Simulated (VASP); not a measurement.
The system is MnSn3.

```
CELL_PARAMETERS angstrom
0.00000 3.59620 3.59620
3.59620 0.00000 3.59620
3.59620 3.59620 0.00000
ATOMIC_POSITIONS crystal
Sn 0.25000 0.25000 0.25000
Sn 0.75000 0.75000 0.75000
Sn 0.50000 0.50000 0.50000
Mn 0.00000 0.00000 0.00000
```

Base run:

```yaml
Program: VASP 6.6.1
Functional: PBEsol
Potentials_or_basis: VASP PAW PBE potentials, release 64 (Sn_d, Mn_pv)
Cutoff: 520 eV
k_mesh: 10 × 10 × 10
Occupations: gaussian, width 0.1 eV
Spin: no spin polarisation
```

Its results: band gap on the k mesh zero (an odd number of electrons rules out a gap without spin polarisation); pressure -7.2 GPa.

Task: The run is repeated on the same cell with these changes: functional from PBEsol to r2SCAN; further incar settings from ALGO = Fast; EDIFF = 1e-06; NBANDS = 36 to ALGO = Normal; EDIFF = 1e-06; NBANDS = 36. What comes out?

Result: Band gap on the k mesh zero (an odd number of electrons rules out a gap without spin polarisation); pressure -5.9 GPa.

Caveats: the cell stands under tension; the PAW data sets were made with another functional, which shifts forces and pressure a little; spin-orbit coupling is left out, which moves the levels of the heavy elements; the run has no spin polarisation.

Wall time of the runs with 4 atoms in the input: PBEsol single point, 4 min; r2SCAN single point, 14 min. They ran on one MPI rank of AMD EPYC 7R13 (Zen 3). Launch command: `mpirun -np 1 vasp_std > vasp.out`. Each time covers all that its run computed. The hosts were shared with other jobs.
